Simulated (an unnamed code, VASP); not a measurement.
## One calculation of Ta, two programs

The input INCAR:

```
  PREC = Accurate
  ENCUT = 500
  EDIFF = 1E-6
  ISMEAR = 0
  SIGMA = 0.1
  LREAL = F
  LASPH = T
  NELM = 200
  ALGO = Normal
  ISIF = 2
  LWAVE = F
  LCHARG = F
  MAGMOM = 0 0 0
  LORBIT = 11
  LSORBIT = T
  GGA_COMPAT = F
  LORBMOM = T
  LMAXMIX = 4
  GGA = PE
  NBANDS = 22
```

The input KPOINTS:

```
Automatic mesh
0
Gamma
  18 18 18
```

POSCAR

```
Ta
1.0
   -1.6757165747      1.6757165747      1.6757165747
    1.6757165747     -1.6757165747      1.6757165747
    1.6757165747      1.6757165747     -1.6757165747
Ta
1
Direct
    0.0000000000      0.0000000000      0.0000000000
```

Input for the unnamed code:

```yaml
crystal:
  lattice:
    - [-1.6757165747, 1.6757165747, 1.6757165747]
    - [1.6757165747, -1.6757165747, 1.6757165747]
    - [1.6757165747, 1.6757165747, -1.6757165747]
  atoms:
    - { symbol: Ta, position: [0.0, 0.0, 0.0] }
basis:
  ecutwfc: 420
kpoints:
  mp_grid: { grid: [18, 18, 18] }
hamiltonian:
  xc: pbe
  pseudopotentials: { kind: paw_fr }
scf:
  occupations: { method: gaussian, width: 0.1 }
output:
  forces: true
  stress: true
  eigenvalues: true
magnetization:
  noncollinear: true
  spin_orbit: true
```

Alike in both runs: task single point; functional PBE; k mesh 18 × 18 × 18; occupations gaussian, width 0.1 eV; non-collinear spin, spin-orbit coupling.

```csv
,VASP,unnamed code
version,VASP 6.6.1,unnamed code
potentials or method,"VASP PAW PBE potentials, release 64 (Ta_pv)","plane waves, PAW"
plane-wave cutoff (eV),500,420
valence electrons in the cell,11,13
```

|  | VASP | unnamed code | unnamed code less VASP |
| --- | --- | --- | --- |
| pressure (GPa) | -5.5 | -5.4 | +0.08 |

VASP's potentials hold 11 valence electrons a cell and the unnamed code's 13, so a difference there can come from the potentials and not from the codes.

Time and hardware:

- unnamed code: 8.1 s of wall time on 1 thread of an Intel Xeon Platinum 8375C (Ice Lake), started by `dft run input.yaml --threads 1 --pin off --max-ram 3072MiB --backend cpu --events-out ev --progress --plain --runs-dir out`.

Each time is that of a single run on a host shared with other jobs, which can slow it. A time includes anything else that the run computed. The unnamed code was a development build.
